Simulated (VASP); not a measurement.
The system is LiBr.

```
Br Li
1.0
     0.00000    2.78685    2.78685
     2.78685    0.00000    2.78685
     2.78685    2.78685    0.00000
Br Li
1 1
Direct
  0.50000 0.50000 0.50000
  0.00000 0.00000 0.00000
```

Base run:

* Program: VASP 6.6.1
* Functional: LDA
* Potentials or basis: VASP PAW LDA potentials, release 64 (Br, Li_sv)
* Cutoff: 750 eV
* k mesh: 8 × 8 × 8
* Occupations: fermi-dirac, width 0.05 eV
* Spin: no spin polarisation

Its results: band gap on the k mesh 4.49 eV; pressure -3.5 GPa.

**Question.** The run is repeated on the same cell with these changes: functional from LDA to r2SCAN; potentials or basis from VASP PAW LDA potentials, release 64 (Br, Li_sv) to VASP PAW PBE potentials, release 64 (Br, Li_sv); cutoff from 750 eV to 830 eV. What comes out?

**Answer.** Band gap on the k mesh 5.70 eV; pressure -1.5 GPa.

Caveats: the cell stands under tension (at least some runs); the PAW data sets were made with another functional, which shifts forces and pressure a little (at least some runs).

A k mesh can miss the band edges.

Wall time of the runs with 2 atoms in the input: LDA single point, 28 s; r2SCAN single point, 4.1 min. They ran on one MPI rank of Intel Xeon 8259CL. Launch command: `mpirun -np 1 vasp_std > vasp.out`. The times give a sense of scale, and aren't a controlled comparison. The hosts were shared with other jobs.
